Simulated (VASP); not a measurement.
# Al in VASP: single point with PBE

Aim: the single point of Al with PBE.

Everything below comes from runs of VASP 6.6.1. Logs are shortened: lines on timing, memory, paths and dates and some standing lists are left out, and cuts for length are marked.

## Step 1: The cell of the first run

The cell holds a sublattice, 2 atoms: a = 3.241 Å, b = 3.241 Å, c = 10.172 Å, α = 90.00°, β = 90.00°, γ = 120.00°.

## Step 2: Single point, PBE

Input file INCAR:

```
ALGO = Normal ; EDIFF = 1E-6
ENCUT = 400 ; GGA = PE
GGA_COMPAT = F ; ISIF = 2
ISMEAR = 0 ; LASPH = T
LCHARG = F ; LREAL = F
LWAVE = F ; NBANDS = 10
NELM = 120 ; PREC = Accurate
SIGMA = 0.1
```

Input file KPOINTS:

```
k-points
0
Gamma
  9 9 4
```

Input file POSCAR:

```
Al
1.0
    3.2409078143      0.0000000000      0.0000000000
   -1.6204539071      2.8067084985      0.0000000000
    0.0000000000      0.0000000000     10.1723039500
Al
2
Direct
    0.0000000000      0.0000000000      0.5204416400
    0.0000000000      0.0000000000      0.0204416400
```

Potentials or basis: VASP PAW PBE potentials, release 64 (Al).

The run is started by

```
> cat potpaw_PBE.64/Al/POTCAR > POTCAR
> mpirun -np 1 vasp_std > vasp.out
```

OUTCAR:

```text
EDIFF = 1E-6
   ENCUT = 400
   GGA = PE
   ISIF = 2
   ISMEAR = 0
   LASPH = T
   LREAL = F
   NELM = 120
   PREC = Accurate

 ion  position               nearest neighbor table
   1  0.000  0.000  0.520-
   2  0.000  0.000  0.020-

  LATTYP: Found a hexagonal cell.
 ALAT       =     3.2409078143
 C/A-ratio  =     3.1387205477

  Lattice vectors:

 A1 = (   3.2409078143,   0.0000000000,   0.0000000000)
 A2 = (  -1.6204539071,   2.8067084985,   0.0000000000)
 A3 = (   0.0000000000,   0.0000000000,  10.1723039500)

Analysis of symmetry for initial positions (statically):
=====================================================================
 Subroutine PRICEL returns following result:

  LATTYP: Found a hexagonal cell.
 ALAT       =     3.2409078143
 C/A-ratio  =     1.5693602739

  Lattice vectors:

 A1 = (   3.2409078143,   0.0000000000,   0.0000000000)
 A2 = (  -1.6204539071,   2.8067084985,   0.0000000000)
 A3 = (   0.0000000000,   0.0000000000,   5.0861519750)

   2 primitive cells build up your supercell.

 Routine SETGRP: Setting up the symmetry group for a
 hexagonal supercell.

 Subroutine GETGRP returns: Found 24 space group operations
 (whereof 12 operations were pure point group operations)
 out of a pool of 24 trial point group operations.

The static configuration has the point symmetry C_6v.
 The point group associated with its full space group is D_6h.

Analysis of symmetry for dynamics (positions and initial velocities):
=====================================================================
 Subroutine PRICEL returns following result:

  LATTYP: Found a hexagonal cell.
 ALAT       =     3.2409078143
 C/A-ratio  =     1.5693602739

  Lattice vectors:

 A1 = (   3.2409078143,   0.0000000000,   0.0000000000)
 A2 = (  -1.6204539071,   2.8067084985,   0.0000000000)
 A3 = (   0.0000000000,   0.0000000000,   5.0861519750)

   2 primitive cells build up your supercell.

 Routine SETGRP: Setting up the symmetry group for a
 hexagonal supercell.

 Subroutine GETGRP returns: Found 24 space group operations
 (whereof 12 operations were pure point group operations)
 out of a pool of 24 trial point group operations.

The dynamic configuration has the point symmetry C_6v.
 The point group associated with its full space group is D_6h.

 Subroutine INISYM returns: Found 24 space group operations
 (whereof 12 operations are pure point group operations),
 and found     2 'primitive' translations

----------------------------------------------------------------------------------------

                                     Primitive cell

  volume of cell :      46.2651

  direct lattice vectors                    reciprocal lattice vectors
     3.240907814  0.000000000  0.000000000     0.308555521  0.178144613  0.000000000
    -1.620453907  2.806708499  0.000000000     0.000000000  0.356289227  0.000000000
     0.000000000  0.000000000  5.086151975     0.000000000  0.000000000  0.196612293

  length of vectors
     3.240907814  3.240907814  5.086151975     0.356289227  0.356289227  0.196612293

  position of ions in fractional coordinates (direct lattice)
     0.000000000  0.000000000  0.040883280

  ion indices of the primitive-cell ions
   primitive index   ion index
                 1           1

----------------------------------------------------------------------------------------

 KPOINTS: k-points

Automatic generation of k-mesh.
 Grid dimensions read from file:
 generate k-points for:    9    9    4

 Generating k-lattice:

  Cartesian coordinates                     Fractional coordinates (reciprocal lattice)
     0.034283947  0.019793846  0.000000000     0.111111111 -0.000000000  0.000000000
     0.000000000  0.039587692  0.000000000     0.000000000  0.111111111  0.000000000
     0.000000000  0.000000000  0.024576537     0.000000000  0.000000000  0.250000000

  Length of vectors
     0.039587692  0.039587692  0.024576537

  Shift w.r.t. Gamma in fractional coordinates (k-lattice)
     0.000000000  0.000000000  0.000000000

 Subroutine IBZKPT returns following result:
 ===========================================

 Found     36 irreducible k-points:

 Following reciprocal coordinates:
            Coordinates               Weight
  0.000000  0.000000  0.000000      1.000000
  0.111111  0.000000  0.000000      6.000000
  0.222222  0.000000  0.000000      6.000000
  0.333333  0.000000  0.000000      6.000000
  0.444444  0.000000  0.000000      6.000000
  0.111111  0.111111  0.000000      6.000000
[... 16 lines left out ...]
  0.333333  0.222222  0.250000     24.000000
  0.333333  0.333333  0.250000      4.000000
 [... further k-points ...]
   k-points           NKPTS =     36   k-points in BZ     NKDIM =     36   number of bands    NBANDS=     10
   number of dos      NEDOS =    301   number of ions     NIONS =      2
   total plane-waves  NPLWV =  40320
   dimension x,y,z NGX =    24 NGY =   24 NGZ =   70
   dimension x,y,z NGXF=    48 NGYF=   48 NGZF=  140
   ions per type =               2
   NGX,Y,Z   is equivalent  to a cutoff of  12.31, 12.31, 11.44 a.u.
   NGXF,Y,Z  is equivalent  to a cutoff of  24.62, 24.62, 22.88 a.u.
 SYSTEM =  unknown system
   PREC   = accura    normal or accurate (medium, high low for compatibility)
   ISTART =      0    job   : 0-new  1-cont  2-samecut
   ICHARG =      2    charge: 1-file 2-atom 10-const
   ISPIN  =      1    spin polarized calculation?
   LNONCOLLINEAR =      F non collinear calculations
   LSORBIT =      F    spin-orbit coupling
   LASPH  =      T    aspherical Exc in radial PAW
   ENCUT  =  400.0 eV  29.40 Ry    5.42 a.u.   5.29  5.29 16.59*2*pi/ulx,y,z
   NELM   =    120;   NELMIN=  2; NELMDL= -5     # of ELM steps
   EDIFF  = 0.1E-05   stopping-criterion for ELM
   LREAL  =      F    real-space projection
   EDIFFG = 0.1E-04   stopping-criterion for IOM
   NSW    =      0    number of steps for IOM
   IBRION =     -1    ionic relax: 0-MD 1-quasi-New 2-CG
   NFREE  =      0    steps in history (QN), initial steepest desc. (CG)
   ISIF   =      2    stress and relaxation
   ISYM   =      2    0-nonsym 1-usesym 2-fastsym
   POTIM  = 0.5000    time-step for ionic-motion
   TEBEG  =    0.0;   TEEND  =   0.0 temperature during run
   PSTRESS=    0.0 pullay stress
   NELECT =       6.0000    total number of electrons
   NUPDOWN=      -1.0000    fix difference up-down
   EMIN   =  10.00;   EMAX   =-10.00  energy-range for DOS
   EFERMI =   0.00;   METHOD = LEGACY
   ISMEAR =     0;   SIGMA  =   0.10  broadening in eV -4-tet -1-fermi 0-gaus
   EFERMI_NEDOS =   21; number of points for ismear=-14 and -15
   IALGO  =     38    algorithm
   IMIX   =      4    mixing-type and parameters
     AMIX     =   0.40;   BMIX     =  1.00
     AMIX_MAG =   1.60;   BMIX_MAG =  1.00
  volume/ion in A,a.u.               =      46.27       312.21
  Fermi-wavevector in a.u.,A,eV,Ry     =   0.657704  1.242881  5.885543  0.432575
  Thomas-Fermi vector in A             =   1.729296
   LORBIT       =      0    0 simple, 1 ext, 2 COOP (PROOUT), +10 PAW based schemes
   GGA     = PE    functional components
   LHFCALC =     F    Hartree Fock is set to
   AEXX    =    0.0000 exact exchange contribution
   IVDW    =     0    specifies the selected vdW correction
   LEPSILON=     F    determine dielectric tensor
   LRPA    =     F    only Hartree local field effects (RPA)
 non-spin polarized calculation
 Gauss-broadening in eV      SIGMA  =   0.10
  energy-cutoff  :      400.00
  volume of cell :       92.53
 maximum number of plane-waves:      1695
 NGX is ok and might be reduce to    24
   NGX = 11   NGY = 11   NGZ = 33

 number of electron       6.0000000 magnetization

 Free energy of the ion-electron system (eV)
  ---------------------------------------------------
  ext. energy  EPLUGINS =         0.00000000
  ---------------------------------------------------
  free energy    TOTEN  =        -4.99672649 eV

  energy without entropy =       -4.98832311  energy(sigma->0) =       -4.99252480

 E-fermi :   0.5781     XC(G=0):  -6.4086

 val. band max:        0.5378340888   @ k =   0.3333   0.3333   0.0000
 cond. band min:       0.5793186804   @ k =   0.2222   0.0000   0.5000
 fundamental gap:      0.0414845916
 Fermi energy:         0.5780583099

 k-point     1 :       0.0000    0.0000    0.0000
  band No.  band energies     occupation
      1      -6.1025      2.00000
      2      -5.9089      2.00000
      3      -0.9237      2.00000
      4       0.6657      0.21512
      5       3.5338      0.00000
      6       8.6466      0.00000
      7       8.7946      0.00000
      8       9.7468      0.00000
      9       9.7507      0.00000
     10       9.8275      0.00000

 k-point     2 :       0.1111    0.0000    0.0000
  band No.  band energies     occupation
      1      -5.8730      2.00000
      2      -5.6795      2.00000
      3      -0.7018      2.00000
      4       0.8790      0.00002
      5       3.7581      0.00000
      6       7.6784      0.00000
      7       7.7532      0.00000
      8       8.8350      0.00000
      9       8.8653      0.00000
     10       8.9563      0.00000

 k-point     3 :       0.2222    0.0000    0.0000
  band No.  band energies     occupation
      1      -5.1870      2.00000
      2      -4.9941      2.00000
      3      -0.0397      2.00000
      4       1.5127      0.00000
      5       4.2721      0.00000
      6       4.8797      0.00000
      7       4.9805      0.00000
      8       7.7557      0.00000
      9       7.8547      0.00000
     10       9.1744      0.00000
[... 248 lines left out ...]
 k-point    23 :       0.3333    0.2222    0.2500
  band No.  band energies     occupation
      1      -1.8357      2.00000
      2      -1.6991      2.00000
      3       0.2973      1.99993
      4       0.4192      1.97530
      5       2.3143      0.00000
      6       2.4266      0.00000
      7       3.1345      0.00000
      8       4.0162      0.00000
      9       5.8710      0.00000
     10       6.9507      0.00000

 k-point    24 :       0.3333    0.3333    0.2500
  band No.  band energies     occupation
      1      -0.6543      2.00000
      2      -0.5014      2.00000
      3       0.4032      1.98660
      4       0.4032      1.98660
      5       0.5135      1.63892
      6       0.5135      1.63892
      7       3.8226      0.00000
      8       4.5979      0.00000
      9       6.3213      0.00000
     10       6.3213      0.00000

 [... further k-points ...]

------------------------ aborting loop because EDIFF is reached ----------------------------------------

  FORCE on cell =-STRESS in cart. coord.  units (eV):
  Direction    XX          YY          ZZ          XY          YZ          ZX
  --------------------------------------------------------------------------------------
  -------------------------------------------------------------------------------------
  Total       -4.0534432     -4.0534432     -0.6929409     -0.0000000     -0.0000000     -0.0000000
  in kB      -70.1861396    -70.1861396    -11.9984043     -0.0000000     -0.0000000     -0.0000000
  external PRESSURE =     -50.7902278 kB  Pullay stress =       0.0000000 kB

 VOLUME and BASIS-vectors are now :
 -----------------------------------------------------------------------------
  energy-cutoff  :      400.00
  volume of cell :       92.53
      direct lattice vectors                 reciprocal lattice vectors
     3.240907814  0.000000000  0.000000000     0.308555521  0.178144613  0.000000000
    -1.620453907  2.806708498  0.000000000     0.000000000  0.356289227  0.000000000
     0.000000000  0.000000000 10.172303950     0.000000000  0.000000000  0.098306146

 POSITION                                       TOTAL-FORCE (eV/Angst)
 -----------------------------------------------------------------------------------
      0.00000      0.00000      5.29409         0.000000     -0.000000      0.000000
      0.00000      0.00000      0.20794        -0.000000      0.000000     -0.000000
 -----------------------------------------------------------------------------------
    total drift:                               -0.000000     -0.000000      0.000002

  FREE ENERGIE OF THE ION-ELECTRON SYSTEM (eV)
  ---------------------------------------------------
  free  energy   TOTEN  =        -4.9967264883 eV

  energy  without entropy=       -4.9883231094  energy(sigma->0) =       -4.99252480
```

Run time: 21 s. Hardware: 1 thread of Intel Xeon 8259CL, shared host; peak memory 0.18 GiB.

Results:

| Quantity | Value |
| --- | --- |
| Free energy | -4.9967 eV |
| Pressure | -5.1 GPa |
| Band gap on the k mesh | zero (bands 3 and 4 overlap by 3.09 eV) |

Stress tensor (GPa, compression positive):
```
-7.02  0.00  0.00
 0.00 -7.02  0.00
 0.00  0.00 -1.20
```

The gap in the log of VASP goes by the Fermi energy; the results here count the filled bands.